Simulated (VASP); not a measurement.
Runs of VASP 6.6.1 on RbBr. The structure is that of space group Pm-3m (No. 221), or close to it. The cells are those of the table. 

```tsv
cell	gap on the mesh (eV)	pressure (GPa)
a = 4.157, b = 4.157, c = 4.002 Å, 2 atoms	4.75	0.3
a = 4.142, b = 4.142, c = 4.064 Å, 2 atoms	4.80	(a)
a = 4.149, b = 4.149, c = 4.002 Å, 2 atoms	4.77	0.4
a = 4.172, b = 4.172, c = 3.940 Å, 2 atoms	4.69	(b)
a = 4.102, b = 4.102, c = 4.312 Å, 2 atoms	4.60	(c)
a = 4.119, b = 4.119, c = 4.188 Å, 2 atoms	4.76	-0.1
a = 4.080, b = 4.080, c = 4.312 Å, 2 atoms	4.62	-0.3
a = 4.160, b = 4.160, c = 3.940 Å, 2 atoms	4.73	(d)
```

Alike in all rows: task single point; level r2SCAN; potentials or basis VASP PAW PBE potentials, release 64 (Rb_sv, Br); no spin polarisation; k mesh 6 × 6 × 6; cutoff (eV) 520; smearing gaussian 0.02 eV.

**Question.** Fill in the values left out.

**Answer.** (a) 0.2; (b) 0.5; (c) -0.5; (d) 0.6.

Caveats: the PAW data sets were made with another functional, which shifts forces and pressure a little.

A k mesh can miss the band edges, and the runs leave out spin-orbit coupling on Br, Rb.

Cost: 8 timed runs behind this (r2SCAN single point; inputs of 2 atoms) took 45 to 59 s of wall time each (median 51 s), on one MPI rank of Intel Xeon 6975P-C (Granite Rapids). Launch command: `mpirun -np 1 vasp_std > vasp.out`. The hosts were shared with other jobs.
